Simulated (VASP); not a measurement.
Set up this calculation in VASP 6.6.1, as the native input.

- Task: single point
- Functional: r2SCAN
- Dispersion: D3(BJ)
- Potentials or basis: VASP PAW PBE potentials, release 64 (Te, Pt)
- Cutoff: 440 eV
- k mesh: 9 × 9 × 1
- Occupations: gaussian, width 0.05 eV
- Spin: no spin polarisation
- Dipole correction: yes
- Further INCAR settings: ALGO = Normal; EDIFF = 1e-06; NBANDS = 31; ISYM = 0

System: Te2Pt, a slab with vacuum.

```xyz
6
Lattice="3.9735 0.0000 0.0000 -1.9867 3.4411 0.0000 0.0000 0.0000 23.1335" Properties=species:S:1:pos:R:3 pbc="T T T"
Te    1.9867    1.1470    4.5000
Te    0.0000    2.2941    7.3167
Te   -0.9934    4.0147   10.7967
Te    0.9934    2.8676   13.6135
Pt    0.0000    0.0000    5.9084
Pt    0.9934    5.1617   12.2051
```

The input as run:

POSCAR

```
Te2Pt
1.0
    3.9734935795      0.0000000000      0.0000000000
   -1.9867467898      3.4411463816      0.0000000000
    0.0000000000      0.0000000000     23.1334678595
Te Pt
4 2
Direct
    0.6666666667      0.3333333333      0.1945233645
    0.3333333333      0.6666666667      0.3162834891
    0.3333333333      1.1666666667      0.4667148910
    0.6666666667      0.8333333333      0.5884750156
    0.0000000000      0.0000000000      0.2554034268
    1.0000000000      1.5000000000      0.5275949533
```

INCAR.step1

```
  PREC = Accurate
  ENCUT = 440
  ISMEAR = 0
  SIGMA = 0.05
  LREAL = F
  LASPH = T
  NELM = 120
  LDIPOL = T
  IDIPOL = 3
  DIPOL = 0.5 0.5 0.391
  NBANDS = 31
  ISYM = 0
  GGA = PE
  ALGO = Normal
  EDIFF = 1E-5
  LWAVE = T
  LCHARG = F
  GGA_COMPAT = F
  NELMDL = -8
```

INCAR.step2

```
  PREC = Accurate
  ENCUT = 440
  EDIFF = 1E-6
  ISMEAR = 0
  SIGMA = 0.05
  LREAL = F
  LASPH = T
  NELM = 120
  ALGO = Normal
  ISIF = 2
  LWAVE = F
  LCHARG = F
  LDIPOL = T
  IDIPOL = 3
  DIPOL = 0.5 0.5 0.391
  METAGGA = R2SCAN
  LMIXTAU = T
  IVDW = 12
  VDW_S6 = 1.0
  VDW_S8 = 0.78981345
  VDW_A1 = 0.49484001
  VDW_A2 = 5.73083694
  NBANDS = 31
  ISYM = 0
  ISTART = 1
  GGA_COMPAT = F
```

KPOINTS

```
Automatic mesh
0
Gamma
  9 9 1
```

Potentials or basis: VASP PAW PBE potentials, release 64 (Te, Pt).

Launch:

```sh
$ cat potpaw_PBE.64/Te/POTCAR potpaw_PBE.64/Pt/POTCAR > POTCAR
$ cp INCAR.step1 INCAR
$ mpirun -np 1 vasp_std > vasp.out
$ cp INCAR.step2 INCAR
$ mpirun -np 1 vasp_std > vasp.out
```

It gave:

The largest force is 0.094 eV/Å. The band gap on the k mesh is 0.40 eV (least direct gap 0.73 eV) and the dispersion energy per atom is -0.176 eV.

Caveat: the PAW data sets were made with another functional, which shifts forces and pressure a little; spin-orbit coupling is left out, which moves the levels of the heavy elements.

Wall time 15 min on 1 thread of Intel(R) Xeon(R) 6975P-C (Granite Rapids), with other jobs on the host, peak memory 0.52 GiB.
